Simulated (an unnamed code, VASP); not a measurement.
# One calculation of ZnCd3Te4, two programs

```
CELL_PARAMETERS angstrom
4.59589 0.00000 0.00000
0.00000 4.59589 0.00000
0.00000 0.00000 13.06046
ATOMIC_POSITIONS crystal
Zn 0.00000 0.00000 0.00000
Cd 0.50000 0.50000 0.75896
Cd 0.00000 0.00000 0.50000
Cd 0.50000 0.50000 0.24105
Te 0.50000 0.00000 0.62949
Te 0.00000 0.50000 0.37051
Te 0.50000 0.00000 0.11099
Te 0.00000 0.50000 0.88901
```

Alike in both runs: functional PBE; k mesh 6 × 6 × 2; occupations gaussian, width 0.02 eV; no spin polarisation.

The unnamed code relaxed the structure, and its values are those at the end. VASP's run is a single point on that final structure, the one shown.

|  | VASP | unnamed code |
| --- | --- | --- |
| version | VASP 6.6.1 | unnamed code |
| potentials or method | VASP PAW PBE potentials, release 64 (Zn, Cd, Te) | scalar-relativistic, plane waves, PAW |
| plane-wave cutoff (eV) | 520 | 420 |
| valence electrons in the cell | 72 | 136 |

The unnamed code gave:

| Quantity | Value |
| --- | --- |
| gap on the k mesh at the Fermi level (eV) | 0.64 |
| least direct gap on the mesh (eV) | 0.64 |
| pressure (GPa) | 0.0 |
| rms of the force components (eV/Å) | 0.002 |

Problem. What did VASP give for the same quantities?

Solution. gap on the k mesh at the Fermi level (eV): 0.64; least direct gap on the mesh (eV): 0.64; pressure (GPa): 0.1; rms of the force components (eV/Å): 0.004.

The functional is the same, so the differences come from potentials, cutoffs and numerics. VASP's potentials hold 72 valence electrons a cell and the unnamed code's 136, so a difference there can come from the potentials and not from the codes.

Spin-orbit coupling is off throughout.

Cost of the runs:

|  | unnamed code | VASP |
| --- | --- | --- |
| wall time | 15 s | not given |
| run on | 4 threads | 1 core |
| processor | Intel Xeon 6975P-C (Granite Rapids) | Intel Xeon 8259CL |
| launch command | `dft run input.yaml --threads 4 --pin off --max-ram 8192MiB --backend cpu --events-out ev --progress --plain --runs-dir out` | `mpirun -np 1 vasp_std > vasp.out` |

Each run was timed once on a shared host, so it is rough. The unnamed code's time covers its whole relaxation, of 2 steps. The unnamed code was a development build. These times show the scale of the cost.
